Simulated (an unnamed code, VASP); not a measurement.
**BeTe in VASP and in the unnamed code**

Contents of INCAR:

```
ALGO = Normal
EDIFF = 1E-6
ENCUT = 520
GGA = PS
ISIF = 2
ISMEAR = 0
LASPH = True
LCHARG = True
LELF = True
LREAL = False
LVHAR = True
LWAVE = False
NBANDS = 11
NELM = 100
PREC = Accurate
SIGMA = 0.1
```

KPOINTS

```
k-points
0
Gamma
  6 6 6
```

POSCAR

```
BeTe
1.0
    3.2992708259      0.0000000000      0.0000000000
    0.0000000000      3.2992708259      0.0000000000
    0.0000000000      0.0000000000      3.2992708259
Be Te
1 1
Direct
    0.0000000000      0.0000000000      0.0000000000
    0.5000000000      0.5000000000      0.5000000000
```

Input for the unnamed code:

```yaml
crystal:
  lattice:
    - [3.2992708259, 0.0, 0.0]
    - [0.0, 3.2992708259, 0.0]
    - [0.0, 0.0, 3.2992708259]
  atoms:
    - { symbol: Be, position: [0.0, 0.0, 0.0] }
    - { symbol: Te, position: [0.5, 0.5, 0.5] }
basis:
  ecutwfc: 420
kpoints:
  mp_grid: { grid: [6, 6, 6] }
hamiltonian:
  xc: pbesol
scf:
  occupations: { method: gaussian, width: 0.1 }
output:
  forces: true
  stress: true
  eigenvalues: true
```

Alike in both runs: task single point; functional PBEsol; k mesh 6 × 6 × 6; occupations gaussian, width 0.1 eV; no spin polarisation.

|  | VASP | unnamed code |
| --- | --- | --- |
| version | VASP 6.6.1 | unnamed code |
| potentials or method | VASP PAW PBE potentials, release 64 (Be, Te), cutoff 520 eV | scalar-relativistic, plane waves, PAW |
| valence electrons in the cell | 8 | 18 |

|  | VASP | unnamed code | unnamed code less VASP |
| --- | --- | --- | --- |
| gap on the k mesh at the Fermi level (eV) | none | none | - |
| pressure (GPa) | 0.7 | 0.6 | -0.16 |

VASP's potentials were made for PBE, not for PBEsol. A gap of «none» marks a metal or a gap that the smearing closes. VASP's potentials hold 8 valence electrons a cell and the unnamed code's 18, so a difference there can come from the potentials and not from the codes.

Spin-orbit coupling is off throughout.

Run times:

- unnamed code: 2.6 s of wall time on 1 thread (processor not recorded), started by `dft run input.yaml --threads 1 --pin off --max-ram 1331MiB --backend cpu --events-out ev --progress --plain --runs-dir out`.

Each run was timed once on a shared host, so it is rough. A time includes anything else that the run computed. The unnamed code was a development build. These times show the scale of the cost.
